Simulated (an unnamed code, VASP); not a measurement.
## Two plane-wave programs on Ba2Be

Contents of INCAR:

```
ALGO = Fast
EDIFF = 1E-7
EDIFFG = -0.04
ENCUT = 600
GGA = PE
IBRION = 2
ISIF = 3
ISMEAR = 0
LASPH = T
LCHARG = F
LREAL = F
LWAVE = F
NELM = 100
NSW = 90
PREC = Accurate
SIGMA = 0.1
```

Contents of KPOINTS:

```
k-points
0
Gamma
  6 6 4
```

The input POSCAR:

```
Ba2Be
1.0
    4.3068588300      0.0000000000      0.0000000000
   -2.1534294100      3.7298491500      0.0000000000
    0.0000000000      0.0000000000      4.8301545000
Ba Be
2 1
Direct
    0.3333333300      0.6666666700      0.5000000000
    0.6666666700      0.3333333300      0.5000000000
    0.0000000000      0.0000000000      0.0000000000
```

Input for the unnamed code:

```yaml
crystal:
  lattice:
    - [4.30685883, 0.0, 0.0]
    - [-2.15342941, 3.72984915, 0.0]
    - [0.0, 0.0, 4.8301545]
  atoms:
    - { symbol: Ba, position: [0.33333333, 0.66666667, 0.5] }
    - { symbol: Ba, position: [0.66666667, 0.33333333, 0.5] }
    - { symbol: Be, position: [0.0, 0.0, 0.0] }
basis:
  ecutwfc: 420
kpoints:
  mp_grid: { grid: [6, 6, 4] }
hamiltonian:
  xc: pbe
scf:
  occupations: { method: gaussian, width: 0.1 }
  lower_state_search: "off"
output:
  forces: true
  stress: true
  eigenvalues: true
relax:
  adjacent_minimum: "off"
  f_tol: 0.04
  max_steps: 70
  cell: { stress_tol: 0.4 }
```

Change from the starting cell: species swapped into the ZrB2 type (P6/mmm, No. 191).

Alike in both runs: task relaxation of cell and atoms; functional PBE; k mesh 6 × 6 × 4; occupations gaussian, width 0.1 eV; no spin polarisation.

|  | VASP | unnamed code |
| --- | --- | --- |
| version | VASP 6.6.1 | unnamed code |
| potentials or method | VASP PAW PBE potentials, release 64 (Ba_sv, Be), cutoff 600 eV | scalar-relativistic, plane waves, PAW |
| valence electrons in the cell | 22 | 22 |

|  | VASP | unnamed code | unnamed code less VASP |
| --- | --- | --- | --- |
| gap on the k mesh at the Fermi level, each at its own relaxed structure (eV) | none | none | - |
| relaxed volume (Å³/atom) | 36.54 | 34.89 | -1.650 |
| relaxed length of the cell vector where the two differ most in proportion (Å) | 5.896 | 5.799 | -0.0970 |

A gap of «none» marks a metal or a gap that the smearing closes.

Neither program's run includes spin-orbit coupling. Noted on VASP's run: the volume moved by over 15 %.

How long it took:

- unnamed code: 31 s of wall time on 1 thread of an Intel Xeon Platinum 8259CL (Skylake/Cascade Lake), started by `dft run input.yaml --threads 1 --pin off --max-ram 2560MiB --backend cpu --events-out ev --progress --plain --runs-dir out`.

Each time is that of a single run on a shared host, so it is rough. The unnamed code's time covers its whole relaxation, of 13 steps. The unnamed code was a development build. These times show the scale of the cost.
